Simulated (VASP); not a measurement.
A run of VASP 6.6.1 is set up as follows.

File INCAR:

```
PREC = Accurate ; ENCUT = 600
EDIFF = 1E-8 ; ISMEAR = 0
SIGMA = 0.01 ; LREAL = F
LASPH = T ; NELM = 80
ALGO = Normal ; ISIF = 3
LWAVE = F ; LCHARG = F
GGA = PS ; IBRION = 6
NFREE = 2 ; POTIM = 0.015
NSW = 1
```

Contents of KPOINTS:

```
Automatic mesh
0
Gamma
  8 8 8
```

File POSCAR:

```
BaS
1.0
    0.0000000000      2.9977122560      2.9977122560
    2.9977122560      0.0000000000      2.9977122560
    2.9977122560      2.9977122560      0.0000000000
Ba S
1 1
Direct
    0.0000000000      0.0000000000      0.0000000000
    0.5000000000      0.5000000000      0.5000000000
```

Potentials or basis: VASP PAW PBE potentials, release 64 (Ba_sv, S).

Command:

```sh
$ cat potpaw_PBE.64/Ba_sv/POTCAR potpaw_PBE.64/S/POTCAR > POTCAR
$ mpirun -np 1 vasp_std > vasp.out
```

Problem. What does it give for the elastic constants C11, C12, C44?

Solution. 231, 29, 11 GPa.

Problem. What does it give for the Voigt bulk modulus?

Solution. 97 GPa.

Problem. Predict the highest phonon frequency at Γ, LO-TO splitting left out.

Solution. 205 cm⁻¹.

Elastic tensor in Voigt notation (GPa, in the Cartesian axes of the cell as first typed):
```
231  29  29   0   0   0
 29 231  29   0   0   0
 29  29 231   0   0   0
  0   0   0  11   0   0
  0   0   0   0  11   0
  0   0   0   0   0  11
```

Note on the elastic constants: the cell is under a pressure of 12.3 GPa, the mean of the first three numbers on OUTCAR's first "in kB" line. By the convention of its IBRION = 6 tables, VASP leaves the pressure out of the nine constants of the upper-left block (C11, C12, …, C33). The slopes of stress against strain, which give the moduli and decide stability, include it. So 12.3 GPa was added to those nine, and the others, such as C44, are unchanged. That makes C11 231 GPa in place of 219, and the Voigt bulk modulus 97 GPa in place of 84.

Caveat: the cell is under stress, which shifts elastic constants; the PAW data sets were made with another functional, which shifts forces and pressure a little.

Run time: the PBEsol elastic-constant run behind this (2 atoms in its input) took 10 min of wall time on one MPI rank of Intel Xeon Platinum 8375C (Ice Lake). The host was shared, so the time is rough.
